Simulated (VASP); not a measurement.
# Rb (Pm-3m) in VASP: single point with r2SCAN0

Aim: the single point of Rb with r2SCAN0.

Program: VASP 6.6.1. These are calculated values, not measurements. Logs are shortened: lines on timing, memory, paths and dates and some standing lists are left out, and cuts for length are marked.

### 1 The cell of the first run

Symmetry: Pm-3m, No. 221, cubic system. The conventional cell has a = 4.622 Å, b = 4.622 Å, c = 4.622 Å, α = 90.00°, β = 90.00°, γ = 90.00°.

This isn't the form of Rb at room conditions, which is bcc.

### 2 Single point, r2SCAN0

File POSCAR:

```
Rb
1.0
    4.6218325349      0.0000000000      0.0000000000
    0.0000000000      4.6218325349      0.0000000000
    0.0000000000      0.0000000000      4.6218325349
Rb
1
Direct
    0.0000000000      0.0000000000      0.0000000000
```

File INCAR.step1:

```
PREC     = Accurate       # precision mode
ENCUT    = 440            # plane-wave cutoff, eV
EDIFF    = 1E-5           # SCF threshold, eV
ISMEAR   = -1             # smearing method
SIGMA    = 0.1            # smearing width, eV
LREAL    = False          # projectors in reciprocal space
LASPH    = True           # aspherical terms in the spheres
NELM     = 120            # most SCF steps
ALGO     = Normal         # electronic algorithm
ISIF     = 2              # what is computed and relaxed
LWAVE    = True           # write WAVECAR
LCHARG   = False          # write CHGCAR
NBANDS   = 10             # bands
GGA      = PE             # functional
GGA_COMPAT= False
```

File INCAR.step2:

```
PREC     = Accurate       # precision mode
ENCUT    = 440            # plane-wave cutoff, eV
EDIFF    = 1E-6           # SCF threshold, eV
ISMEAR   = -1             # smearing method
SIGMA    = 0.1            # smearing width, eV
LREAL    = False          # projectors in reciprocal space
LASPH    = True           # aspherical terms in the spheres
NELM     = 120            # most SCF steps
ALGO     = Normal         # electronic algorithm
ISIF     = 2              # what is computed and relaxed
LWAVE    = False          # write WAVECAR
LCHARG   = False          # write CHGCAR
METAGGA  = R2SCAN         # meta-GGA
LHFCALC  = True           # exact exchange
AEXX     = 0.25           # exact-exchange fraction
LMIXTAU  = True         
PRECFOCK = Normal       
NBANDS   = 10             # bands
ISTART   = 1            
GGA_COMPAT= False
```

File KPOINTS:

```
Automatic mesh
0
Gamma
  4 4 4
```

Potentials or basis: VASP PAW PBE potentials, release 64 (Rb_sv).

On the command line:

```console
cat potpaw_PBE.64/Rb_sv/POTCAR > POTCAR
cp INCAR.step1 INCAR
mpirun -np 1 vasp_std > vasp.out
cp INCAR.step2 INCAR
mpirun -np 1 vasp_std > vasp.out
```

OUTCAR:

```text
PREC = Accurate
   ENCUT = 440
   EDIFF = 1E-6
   ISMEAR = -1
   LREAL = False
   LASPH = True
   NELM = 120
   ISIF = 2
   METAGGA = R2SCAN
   LHFCALC = True
   AEXX = 0.25
   PRECFOCK = Normal
   ISTART = 1

 ion  position               nearest neighbor table
   1  0.000  0.000  0.000-

  LATTYP: Found a simple cubic cell.
 ALAT       =     4.6218325349

  Lattice vectors:

 A1 = (   4.6218325349,   0.0000000000,   0.0000000000)
 A2 = (   0.0000000000,   4.6218325349,   0.0000000000)
 A3 = (   0.0000000000,   0.0000000000,   4.6218325349)

Analysis of symmetry for initial positions (statically):
=====================================================================
 Subroutine PRICEL returns:
 Original cell was already a primitive cell.

 Routine SETGRP: Setting up the symmetry group for a
 simple cubic supercell.

 Subroutine GETGRP returns: Found 48 space group operations
 (whereof 48 operations were pure point group operations)
 out of a pool of 48 trial point group operations.

The static configuration has the point symmetry O_h .

Analysis of symmetry for dynamics (positions and initial velocities):
=====================================================================
 Subroutine PRICEL returns:
 Original cell was already a primitive cell.

 Routine SETGRP: Setting up the symmetry group for a
 simple cubic supercell.

 Subroutine GETGRP returns: Found 48 space group operations
 (whereof 48 operations were pure point group operations)
 out of a pool of 48 trial point group operations.

The dynamic configuration has the point symmetry O_h .

 Subroutine INISYM returns: Found 48 space group operations
 (whereof 48 operations are pure point group operations),
 and found     1 'primitive' translations

----------------------------------------------------------------------------------------

                                     Primitive cell

  volume of cell :      98.7285

  direct lattice vectors                    reciprocal lattice vectors
     4.621832535  0.000000000  0.000000000     0.216364395  0.000000000  0.000000000
     0.000000000  4.621832535  0.000000000     0.000000000  0.216364395  0.000000000
     0.000000000  0.000000000  4.621832535     0.000000000  0.000000000  0.216364395

  length of vectors
     4.621832535  4.621832535  4.621832535     0.216364395  0.216364395  0.216364395

  position of ions in fractional coordinates (direct lattice)
     0.000000000  0.000000000  0.000000000

  ion indices of the primitive-cell ions
   primitive index   ion index
                 1           1

----------------------------------------------------------------------------------------

 KPOINTS: Automatic mesh

Automatic generation of k-mesh.
 Grid dimensions read from file:
 generate k-points for:    4    4    4

 Generating k-lattice:

  Cartesian coordinates                     Fractional coordinates (reciprocal lattice)
     0.054091099  0.000000000  0.000000000     0.250000000  0.000000000  0.000000000
     0.000000000  0.054091099  0.000000000     0.000000000  0.250000000  0.000000000
     0.000000000  0.000000000  0.054091099     0.000000000  0.000000000  0.250000000

  Length of vectors
     0.054091099  0.054091099  0.054091099

  Shift w.r.t. Gamma in fractional coordinates (k-lattice)
     0.000000000  0.000000000  0.000000000

 Subroutine IBZKPT returns following result:
 ===========================================

 Found     10 irreducible k-points:

 Following reciprocal coordinates:
            Coordinates               Weight
  0.000000  0.000000  0.000000      1.000000
  0.250000  0.000000  0.000000      6.000000
  0.500000  0.000000  0.000000      3.000000
  0.250000  0.250000  0.000000     12.000000
  0.500000  0.250000  0.000000     12.000000
  0.500000  0.500000  0.000000      3.000000
  0.250000  0.250000  0.250000      8.000000
  0.500000  0.250000  0.250000     12.000000
  0.500000  0.500000  0.250000      6.000000
  0.500000  0.500000  0.500000      1.000000
   k-points           NKPTS =     10   k-points in BZ     NKDIM =     64   number of bands    NBANDS=     10
   number of dos      NEDOS =    301   number of ions     NIONS =      1
   total plane-waves  NPLWV =  32768
   dimension x,y,z NGX =    32 NGY =   32 NGZ =   32
   dimension x,y,z NGXF=    64 NGYF=   64 NGZF=   64
   ions per type =               1
   NGX,Y,Z   is equivalent  to a cutoff of  11.51, 11.51, 11.51 a.u.
   NGXF,Y,Z  is equivalent  to a cutoff of  23.02, 23.02, 23.02 a.u.
 SYSTEM =  unknown system
   PREC   = accura    normal or accurate (medium, high low for compatibility)
   ISTART =      1    job   : 0-new  1-cont  2-samecut
   ICHARG =      0    charge: 1-file 2-atom 10-const
   ISPIN  =      1    spin polarized calculation?
   LNONCOLLINEAR =      F non collinear calculations
   LSORBIT =      F    spin-orbit coupling
   LASPH  =      T    aspherical Exc in radial PAW
   ENCUT  =  440.0 eV  32.34 Ry    5.69 a.u.   7.90  7.90  7.90*2*pi/ulx,y,z
   NELM   =    120;   NELMIN=  2; NELMDL=  0     # of ELM steps
   EDIFF  = 0.1E-05   stopping-criterion for ELM
   LREAL  =      F    real-space projection
   EDIFFG = 0.1E-04   stopping-criterion for IOM
   NSW    =      0    number of steps for IOM
   IBRION =     -1    ionic relax: 0-MD 1-quasi-New 2-CG
   NFREE  =      0    steps in history (QN), initial steepest desc. (CG)
   ISIF   =      2    stress and relaxation
   ISYM   =      3    0-nonsym 1-usesym 2-fastsym
   POTIM  = 0.5000    time-step for ionic-motion
   TEBEG  =    0.0;   TEEND  =   0.0 temperature during run
   PSTRESS=    0.0 pullay stress
   NELECT =       9.0000    total number of electrons
   NUPDOWN=      -1.0000    fix difference up-down
   EMIN   =  10.00;   EMAX   =-10.00  energy-range for DOS
   EFERMI =   0.00;   METHOD = LEGACY
   ISMEAR =    -1;   SIGMA  =   0.10  broadening in eV -4-tet -1-fermi 0-gaus
   EFERMI_NEDOS =   21; number of points for ismear=-14 and -15
   IALGO  =     38    algorithm
   IMIX   =      1    mixing-type and parameters
     AMIX     =   0.40;   BMIX     =  1.00
     AMIX_MAG =   1.60;   BMIX_MAG =  1.00
  volume/ion in A,a.u.               =      98.73       666.25
  Fermi-wavevector in a.u.,A,eV,Ry     =   0.736786  1.392324  7.385975  0.542854
  Thomas-Fermi vector in A             =   1.830310
   LORBIT       =      0    0 simple, 1 ext, 2 COOP (PROOUT), +10 PAW based schemes
   METAGGA = R2SCAN    functional components
   LHFCALC =     T    Hartree Fock is set to
   PRECFOCK=normal    Normal, Fast or Accurate (Low or Medium for compatibility)
   ENCUT4O =  -1.0   cutoff for four orbital integrals eV
   NKREDX  =     1    reduce k-point grid by
   NKREDY  =     1    reduce k-point grid by
   NKREDZ  =     1    reduce k-point grid by
   AEXX    =    0.2500 exact exchange contribution
   HFSCREEN=    0.0000 screening length (either q_TF or 0.3 A-1)
   HFSCREENC=   0.0000 screening length for correlation (either q_TF or 0.3 A-1)
   ENCUTFOCK=  -1.0 apply spherical cutoff to Coloumb kernel
   IVDW    =     0    specifies the selected vdW correction
   LEPSILON=     F    determine dielectric tensor
   LRPA    =     F    only Hartree local field effects (RPA)
 non-spin polarized calculation
  energy-cutoff  :      440.00
  volume of cell :       98.73
 maximum number of plane-waves:      2103
 NGX is ok and might be reduce to    32

 number of electron       9.0000000 magnetization

 Free energy of the ion-electron system (eV)
  ---------------------------------------------------
  ext. energy  EPLUGINS =         0.00000000
  ---------------------------------------------------
  free energy    TOTEN  =       -10.94163896 eV

  energy without entropy =      -10.93370485  energy(sigma->0) =      -10.93767191

 E-fermi :   0.1233     XC(G=0):  -4.3627

 val. band max:        0.0573296748   @ k =   0.5000   0.0000   0.0000
 cond. band min:       0.6740450005   @ k =   0.5000   0.2500   0.0000
 fundamental gap:      0.6167153257
 Fermi energy:         0.1233123584

 k-point     1 :       0.0000    0.0000    0.0000
  band No.  band energies     occupation
      1     -32.9393      2.00000
      2     -15.4059      2.00000
      3     -15.4059      2.00000
      4     -15.4059      2.00000
      5      -2.7849      2.00000
      6       3.1433      0.00000
      7       3.1433      0.00000
      8       6.5243      0.00000
      9       6.5243      0.00000
     10       6.5243      0.00000

 k-point     2 :       0.2500    0.0000    0.0000
  band No.  band energies     occupation
      1     -32.9370      2.00000
      2     -15.4683      2.00000
      3     -15.4005      2.00000
      4     -15.4005      2.00000
      5      -2.0893      2.00000
      6       2.3748      0.00000
      7       3.4348      0.00000
      8       5.5409      0.00000
      9       5.5409      0.00000
     10       6.0162      0.00000

 k-point     3 :       0.5000    0.0000    0.0000
  band No.  band energies     occupation
      1     -32.9346      2.00000
      2     -15.5293      2.00000
      3     -15.3948      2.00000
      4     -15.3948      2.00000
      5      -0.3165      1.97569
      6       0.0573      1.31844
      7       3.8319      0.00000
      8       5.0555      0.00000
      9       5.0555      0.00000
     10       7.3019      0.00000

 k-point     4 :       0.2500    0.2500    0.0000
  band No.  band energies     occupation
      1     -32.9346      2.00000
      2     -15.4635      2.00000
      3     -15.4586      2.00000
      4     -15.3952      2.00000
      5      -1.4114      2.00000
      6       2.7282      0.00000
      7       2.8132      0.00000
      8       4.5045      0.00000
      9       5.5808      0.00000
     10       6.2285      0.00000

 k-point     5 :       0.5000    0.2500    0.0000
  band No.  band energies     occupation
      1     -32.9323      2.00000
      2     -15.5201      2.00000
      3     -15.4538      2.00000
      4     -15.3898      2.00000
      5       0.6740      0.00808
      6       0.8365      0.00160
      7       3.6479      0.00000
      8       3.8107      0.00000
      9       5.3060      0.00000
     10       6.1993      0.00000

 k-point     6 :       0.5000    0.5000    0.0000
  band No.  band energies     occupation
      1     -32.9300      2.00000
      2     -15.5109      2.00000
      3     -15.5109      2.00000
      4     -15.3847      2.00000
      5       1.2312      0.00003
      6       2.4457      0.00000
      7       2.5686      0.00000
      8       2.5686      0.00000
      9       5.6286      0.00000
     10       5.6286      0.00000

 k-point     7 :       0.2500    0.2500    0.2500
  band No.  band energies     occupation
      1     -32.9324      2.00000
      2     -15.4583      2.00000
      3     -15.4519      2.00000
      4     -15.4519      2.00000
      5      -0.7979      1.99980
      6       3.0071      0.00000
      7       3.0071      0.00000
      8       3.7781      0.00000
      9       4.9784      0.00000
     10       4.9784      0.00000

 k-point     8 :       0.5000    0.2500    0.2500
  band No.  band energies     occupation
      1     -32.9301      2.00000
      2     -15.5116      2.00000
      3     -15.4489      2.00000
      4     -15.4452      2.00000
      5       1.0247      0.00024
      6       1.4632      0.00000
      7       3.3099      0.00000
      8       4.2175      0.00000
      9       4.7482      0.00000
     10       4.8521      0.00000

 k-point     9 :       0.5000    0.5000    0.2500
  band No.  band energies     occupation
      1     -32.9278      2.00000
      2     -15.5030      2.00000
      3     -15.5030      2.00000
      4     -15.4404      2.00000
      5       1.6632      0.00000
      6       2.5141      0.00000
      7       2.5141      0.00000
      8       3.3331      0.00000
      9       5.1667      0.00000
     10       5.1667      0.00000

 k-point    10 :       0.5000    0.5000    0.5000
  band No.  band energies     occupation
      1     -32.9255      2.00000
      2     -15.4951      2.00000
      3     -15.4951      2.00000
      4     -15.4951      2.00000
      5       2.4450      0.00000
      6       2.4450      0.00000
      7       2.4450      0.00000
      8       4.1763      0.00000
      9       4.8822      0.00000
     10       4.8822      0.00000

------------------------ aborting loop because EDIFF is reached ----------------------------------------

  FORCE on cell =-STRESS in cart. coord.  units (eV):
  Direction    XX          YY          ZZ          XY          YZ          ZX
  --------------------------------------------------------------------------------------
  -------------------------------------------------------------------------------------
  Total        0.0067708      0.0067708      0.0067708      0.0000000      0.0000000      0.0000000
  in kB        0.1098781      0.1098781      0.1098781      0.0000000      0.0000000      0.0000000
  external PRESSURE =       0.1098781 kB  Pullay stress =       0.0000000 kB

 VOLUME and BASIS-vectors are now :
 -----------------------------------------------------------------------------
  energy-cutoff  :      440.00
  volume of cell :       98.73
      direct lattice vectors                 reciprocal lattice vectors
     4.621832535  0.000000000  0.000000000     0.216364395  0.000000000  0.000000000
     0.000000000  4.621832535  0.000000000     0.000000000  0.216364395  0.000000000
     0.000000000  0.000000000  4.621832535     0.000000000  0.000000000  0.216364395

 POSITION                                       TOTAL-FORCE (eV/Angst)
 -----------------------------------------------------------------------------------
      0.00000      0.00000      0.00000         0.000000      0.000000      0.000000
 -----------------------------------------------------------------------------------
    total drift:                                0.000000      0.000000     -0.000000

  FREE ENERGIE OF THE ION-ELECTRON SYSTEM (eV)
  ---------------------------------------------------
  free  energy   TOTEN  =       -10.9416389582 eV

  energy  without entropy=      -10.9337048524  energy(sigma->0) =      -10.93767191
```

Wall time 3.3 min (1 thread of Intel Xeon (Emerald Rapids), shared host); peak memory 0.19 GiB.

Results:

```yaml
Free_energy: -10.9416 eV
Pressure: 0.0 GPa
Band_gap_on_the_k_mesh: zero (an odd number of electrons rules out a gap without spin polarisation)
```

Caveat: the PAW data sets were made with another functional, which shifts forces and pressure a little.

The gap in the log of VASP goes by the Fermi energy; the results here count the filled bands.